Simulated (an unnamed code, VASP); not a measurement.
## HfN: VASP beside the unnamed code

File POSCAR:

```
HfN
1.0
    0.0000000000      2.2590000000      2.2590000000
    2.2590000000      0.0000000000      2.2590000000
    2.2590000000      2.2590000000      0.0000000000
Hf N
1 1
Direct
    0.0000000000      0.0000000000      0.0000000000
    0.4530473585      0.5000000000      0.5000000000
```

Contents of INCAR.step1:

```
PREC = Accurate
ENCUT = 520
ISMEAR = 0
SIGMA = 0.15
LREAL = F
LASPH = T
NELM = 80
NBANDS = 14
GGA = PE
ALGO = Normal
EDIFF = 1E-4
LWAVE = T
LCHARG = F
```

The input INCAR.step2:

```
PREC = Accurate
ENCUT = 520
EDIFF = 1E-6
ISMEAR = 0
SIGMA = 0.15
LREAL = F
LASPH = T
NELM = 80
ALGO = Normal
ISIF = 2
LWAVE = F
LCHARG = F
METAGGA = R2SCAN
LMIXTAU = T
NBANDS = 14
ISTART = 1
```

Contents of KPOINTS:

```
regular mesh
0
Gamma
  18 18 18
```

Input for the unnamed code:

```yaml
crystal:
  lattice:
    - [0.0, 2.259, 2.259]
    - [2.259, 0.0, 2.259]
    - [2.259, 2.259, 0.0]
  atoms:
    - { symbol: Hf, position: [0.0, 0.0, 0.0] }
    - { symbol: "N", position: [0.4530473585, 0.5, 0.5] }
basis:
  ecutwfc: 500
kpoints:
  mp_grid: { grid: [18, 18, 18] }
hamiltonian:
  xc: r2scan
scf:
  occupations: { method: gaussian, width: 0.15 }
output:
  forces: true
  stress: true
  eigenvalues: true
```

Change from the starting cell: all N atoms moved +0.150 Å, as atom 2 towards its neighbour atom 2 (N) at 3.195 Å.

Alike in both runs: task single point; functional r2SCAN; k mesh 18 × 18 × 18; occupations gaussian, width 0.15 eV; no spin polarisation.

```csv
,VASP,unnamed code
version,VASP 6.6.1,unnamed code
potentials or method,"VASP PAW PBE potentials, release 64 (Hf_pv, N)","scalar-relativistic, plane waves, PAW"
plane-wave cutoff (eV),520,500
valence electrons in the cell,15,31
```

|  | VASP | unnamed code | unnamed code less VASP |
| --- | --- | --- | --- |
| gap on the k mesh at the Fermi level (eV) | none | none | - |
| pressure (GPa) | 1.8 | 4.4 | +2.57 |
| traceless stress, the component that is largest in VASP (GPa) | -2.83 | -2.84 | -0.008 |
| rms of the force components (eV/Å) | 1.000 | 1.004 | +0.0040 |

VASP's potentials were made for PBE, not for r2SCAN. Atom by atom the forces differ by 0.004 eV/Å (rms over components). A gap of «none» marks a metal or a gap that the smearing closes. VASP's potentials hold 15 valence electrons a cell and the unnamed code's 31, so a difference there can come from the potentials and not from the codes.

Spin-orbit coupling is off throughout.

How long it took:

|  | VASP | unnamed code |
| --- | --- | --- |
| wall time | not given | 129 s |
| run on | 1 core | 1 thread |
| processor | Intel Xeon 6975P-C (Granite Rapids) | Intel Xeon at 2.5 GHz (Skylake/Cascade Lake) |
| launch command | `mpirun -np 1 vasp_std > vasp.out` | `dft run input.yaml --threads 1 --pin off --max-ram 2560MiB --backend cpu --events-out ev --progress --plain --runs-dir out` |

Each run was timed once on a shared host, so it is rough. A run may also have computed things that aren't shown. The unnamed code was a development build. These times show the scale of the cost.
